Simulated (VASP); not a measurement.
# SrCl2 (P1) in VASP: further runs, part 2 of 2

VASP 6.6.1. Earlier steps stand in the parts before.

**3. Single point, PBE**

Input file INCAR:

```
SYSTEM = SrCl2
ALGO     = Normal         ! electronic algorithm
EDIFF    = 1E-7           ! SCF threshold, eV
ENCUT    = 520            ! plane-wave cutoff, eV
GGA      = PE             ! functional
ISIF     = 2              ! what is computed and relaxed
ISMEAR   = -1             ! smearing method
LASPH    = .TRUE.         ! aspherical terms in the spheres
LCHARG   = .FALSE.        ! write CHGCAR
LREAL    = Auto         
LWAVE    = .FALSE.        ! write WAVECAR
NBANDS   = 87             ! bands
NELM     = 100            ! most SCF steps
PREC     = Accurate       ! precision mode
SIGMA    = 0.0388         ! smearing width, eV
```

Input file KPOINTS:

```
Automatic mesh
0
Gamma
  2 2 1
  0.5 0.5 0
```

Input file POSCAR:

```
SrCl2
1.0
    6.9941596386      3.4970798193     -3.4970798193
    3.4970798193      6.9941596386      3.4970798193
    6.9941596386     -3.4970798193      3.4970798193
Sr Cl
6 12
Direct
    0.4976632190      0.0021506515      0.4988748013
    0.8235466157      0.3353169103      0.4953996876
    0.0118496723     -0.0097101015     -0.0078324635
    0.3280137694      0.3260032348      0.0223749540
    0.6905099992      0.6539602902     -0.0082682557
    0.1683041605      0.6798098574      0.4851904554
    0.4548803570      0.3029057732      0.6350593537
    0.7770603543      0.6515211122      0.6278531985
    0.9857786624      0.3351847047      0.1065569044
    0.3088698683      0.6654613145      0.1502954686
    0.6143710689      0.0152257510      0.1103743752
    0.1176083870      1.0105653429      0.6052922322
    0.3570559766      0.9988041968      0.8917626738
    0.7065803121      0.3265541706      0.8912237956
    0.8336038401      0.0311490364      0.3661902405
    0.1984542445      0.3600430640      0.3810768038
    0.5507534666      0.6660037671      0.3732023767
    0.0458290702      0.6674010281      0.8963605099
```

Potentials or basis: VASP PAW PBE potentials, release 64 (Sr_sv, Cl).

On the command line:

```console
cat potpaw_PBE.64/Sr_sv/POTCAR potpaw_PBE.64/Cl/POTCAR > POTCAR
mpirun -np 1 vasp_std > vasp.out
```

OUTCAR:

```text
SYSTEM = SrCl2
   EDIFF = 1E-7
   ENCUT = 520
   GGA = PE
   ISIF = 2
   ISMEAR = -1
   LASPH = .TRUE.
   LREAL = Auto
   NELM = 100
   PREC = Accurate

 ion  position               nearest neighbor table
   1  0.498  0.002  0.499-   7 2.81  15 2.84  17 3.01  12 3.04   8 3.07  16 3.13  11 3.14  13 3.17
                             4 4.76   6 4.87   3 4.87   2 4.88   6 4.94   2 4.95   5 5.00   2 5.01
   2  0.824  0.335  0.495-   8 2.90  17 2.93  12 2.94  15 2.95   7 3.12  16 3.14   9 3.15  14 3.20
                             4 4.82   5 4.86   6 4.86   1 4.88   6 4.89   5 4.93   1 4.95   3 4.98
   3  0.012  0.990  0.992-  13 2.83  18 2.86  14 3.00  15 3.05  11 3.12  12 3.13   9 3.15  10 3.16
                             6 4.81   1 4.87   5 4.88   6 4.91   4 4.92   5 4.92   4 4.93   2 4.98
   4  0.328  0.326  0.022-   9 2.74  11 2.78  16 2.91  18 3.03  13 3.05  14 3.06   7 3.13  10 3.19
                             1 4.76   6 4.80   5 4.81   2 4.82   3 4.92   3 4.93   5 4.99   3 5.00
   5  0.691  0.654  0.992-  18 2.93   9 2.95   8 2.95  14 2.99  10 3.05  17 3.08  11 3.10  13 3.16
                             4 4.81   2 4.86   3 4.88   3 4.92   2 4.93   6 4.94   6 4.96   4 4.99
   6  0.168  0.680  0.485-  10 2.71  16 2.88  12 2.95  17 3.04  15 3.26   8 3.28   7 3.30  18 3.32
                             4 4.80   3 4.81   2 4.86   1 4.87   2 4.89   3 4.91   5 4.94   1 4.94
   7  0.455  0.303  0.635-   1 2.81   2 3.12   4 3.13   6 3.30
[... 561 lines left out ...]
     84       7.0397      0.00000
 [bands above 84 left out]

------------------------ aborting loop because EDIFF is reached ----------------------------------------

  FORCE on cell =-STRESS in cart. coord.  units (eV):
  Direction    XX          YY          ZZ          XY          YZ          ZX
  --------------------------------------------------------------------------------------
  -------------------------------------------------------------------------------------
  Total        5.5891550      5.6257231      5.5729587      1.6201241     -0.1206808     -0.1862612
  in kB       17.4485304     17.5626908     17.3979678      5.0577922     -0.3767480     -0.5814805
  external PRESSURE =      17.4697297 kB  Pullay stress =       0.0000000 kB

 VOLUME and BASIS-vectors are now :
 -----------------------------------------------------------------------------
  energy-cutoff  :      520.00
  volume of cell :      513.21
      direct lattice vectors                 reciprocal lattice vectors
     6.994159639  3.497079819 -3.497079819     0.071488217  0.023829406 -0.119147028
     3.497079819  6.994159639  3.497079819     0.000000000  0.095317622  0.095317622
     6.994159639 -3.497079819  3.497079819     0.071488217 -0.071488217  0.071488217

 POSITION                                       TOTAL-FORCE (eV/Angst)
 -----------------------------------------------------------------------------------
      6.97747      0.01080      0.01176        -0.304739     -0.292970      0.082563
     10.39755      3.49282      0.02507         0.035278     -0.084208      0.069460
     10.48538      3.49800      6.89137        -0.007354      0.030431      0.420469
      3.59073      3.34896      0.07122         0.059138      0.785455     -0.319128
     14.05282      3.52051      3.34035        -0.162427     -0.039174      0.388778
      6.94799      3.64652      3.48553         0.388542     -0.567711      0.420564
[... 10 lines left out ...]
      8.79136      5.27905      1.70816        -0.048684     -0.109068      0.033890
      8.92378      1.69353      5.30833        -0.213546      0.364307     -0.265713
 -----------------------------------------------------------------------------------
    total drift:                                0.000994      0.000429      0.001515

  FREE ENERGIE OF THE ION-ELECTRON SYSTEM (eV)
  ---------------------------------------------------
  free  energy   TOTEN  =       -75.7558849274 eV

  energy  without entropy=      -75.7558849274  energy(sigma->0) =      -75.75588493
```

Run time: 2.8 min. Hardware: 1 thread of AMD EPYC 9R45 (Zen 5), shared host; peak memory 0.55 GiB.

Results:

```yaml
Free_energy: -75.7559 eV
Pressure: 1.7 GPa
Largest_force: 1.074 eV/Å
Band_gap_on_the_k_mesh: 5.64 eV (least direct gap 5.68 eV)
```

Forces on the atoms (eV/Å):
```
Sr  -0.305 -0.293  0.083
Sr   0.035 -0.084  0.069
Sr  -0.007  0.030  0.420
Sr   0.059  0.785 -0.319
Sr  -0.162 -0.039  0.389
Sr   0.389 -0.568  0.421
Cl   0.458  0.595  0.556
Cl   0.481  0.513  0.162
Cl  -0.357 -0.768  0.660
Cl  -0.740  0.479 -0.260
Cl   0.296 -0.663 -0.334
Cl   0.110 -0.150 -0.034
Cl  -0.056  0.075 -0.609
Cl  -0.096  0.273 -0.111
Cl   0.327  0.027 -0.754
Cl  -0.169 -0.468 -0.107
Cl  -0.049 -0.109  0.034
Cl  -0.214  0.364 -0.266
```

Caveat: the k points lie up to 0.77 Å⁻¹ apart; the atoms stand as in a frame of molecular dynamics; a shifted mesh leaves out Γ, where band edges can lie; forces of over 1 eV/Å act on the atoms, so gaps and moduli don't describe the material at rest. A k mesh can miss the band edges.

**4. Single point, PBE**

Input file INCAR:

```
ALGO = Normal
EDIFF = 1E-6
ENCUT = 520
GGA = PE
ISIF = 2
ISMEAR = -1
LASPH = T
LCHARG = F
LREAL = Auto
LWAVE = F
NBANDS = 87
NELM = 100
PREC = Accurate
SIGMA = 0.0388
```

KPOINTS is that of step 3.

Input file POSCAR:

```
SrCl2
1.0
    6.9941596386      3.4970798193     -3.4970798193
    3.4970798193      6.9941596386      3.4970798193
    6.9941596386     -3.4970798193      3.4970798193
Sr Cl
6 12
Direct
    0.4981734066     -0.0033028509      0.4938856387
    0.8325028501      0.3290547331      0.4897512606
    0.0075428409     -0.0169093462      0.0124101400
    0.3336409882      0.3264774399      0.0043858021
    0.6647441685      0.6844655514     -0.0031206751
    0.1516617275      0.6705224896      0.5151204986
    0.4709634900      0.3383296144      0.6282816989
    0.7746697168      0.6907075212      0.6356001621
    0.9281793194      0.3305010827      0.1474254311
    0.2848826168      0.6874770163      0.1183739781
    0.6510573205     -0.0210439387      0.1196534742
    0.1265896899      0.9975949021      0.6094505588
    0.3729419213      1.0099373904      0.8672358530
    0.7107949952      0.3419345268      0.8777968072
    0.8823245134     -0.0146047567      0.3671910040
    0.1969871394      0.3390134230      0.3858535749
    0.5374051867      0.6759523532      0.3665336699
    0.0922063121      0.6481560189      0.8458747449
```

On the command line:

```console
cat potpaw_PBE.64/Sr_sv/POTCAR potpaw_PBE.64/Cl/POTCAR > POTCAR
mpirun -np 1 vasp_std > vasp.out
```

Run time: 2.6 min. Hardware: 1 thread of AMD EPYC 9R45 (Zen 5), shared host; peak memory 0.57 GiB.

The run converged. Its results:

```
Free energy            : -75.8468 eV
Pressure               : 1.6 GPa
Largest force          : 1.406 eV/Å
Band gap on the k mesh : 5.61 eV (least direct gap 5.67 eV)
```

Forces on the atoms (eV/Å):
```
Sr   0.136  0.088  0.158
Sr   0.421 -0.312  0.444
Sr  -0.427  0.854  0.094
Sr   0.195  0.237 -0.079
Sr  -0.295 -0.560 -0.300
Sr  -0.428  0.612 -0.721
Cl  -0.335 -0.186 -0.338
Cl  -0.047 -0.117 -0.352
Cl  -0.029  0.770 -0.636
Cl   0.398 -0.520 -0.554
Cl  -0.156  0.299  0.389
Cl   0.188  0.003  0.248
Cl   0.037 -0.041  0.308
Cl  -0.086 -0.194  0.002
Cl   0.071 -0.158  0.425
Cl  -0.022  0.240 -0.240
Cl   0.069 -0.177  0.067
Cl   0.311 -0.838  1.086
```

Stress tensor (GPa, compression positive):
```
 1.60 -0.57  0.33
-0.57  1.56 -0.19
 0.33 -0.19  1.72
```

Levels at points of the mesh, in eV from the valence-band top:
| k point | band 68 | band 69 | band 70 | band 71 | band 72 | band 73 | band 74 | band 75 | band 76 | band 77 |
| --- | --- | --- | --- | --- | --- | --- | --- | --- | --- | --- |
| (0.25, 0.25, 0.00) | -0.31 | -0.27 | -0.20 | -0.15 | -0.07 | 5.61 | 5.89 | 6.01 | 6.12 | 6.21 |

Caveat: the k points lie up to 0.77 Å⁻¹ apart; the atoms stand as in a frame of molecular dynamics; a shifted mesh leaves out Γ, where band edges can lie; forces of over 1 eV/Å act on the atoms, so gaps and moduli don't describe the material at rest. A k mesh can miss the band edges.

**5. Overview**

```csv
cell,gap on the mesh (eV),pressure (GPa),largest force (eV/Å)
"as given, atomic positions A",5.57,1.5,0.71
"as given, atomic positions B",5.64,1.7,1.07
"as given, atomic positions C",5.61,1.6,1.41
```

Alike in all rows: task single point; level PBE; potentials or basis VASP PAW PBE potentials, release 64 (Sr_sv, Cl); no spin polarisation; k mesh 2 × 2 × 1, shifted; cutoff (eV) 520; smearing fermi-dirac 0.0388 eV.

Caveats: all runs use coarse meshes; the atoms stand as in a frame of molecular dynamics; a shifted mesh leaves out Γ, where band edges can lie; forces of over 1 eV/Å act on the atoms, so gaps and moduli don't describe the material at rest (at least some runs).

Total energies depend on the potentials used, so only differences within one code and one set of settings carry meaning.
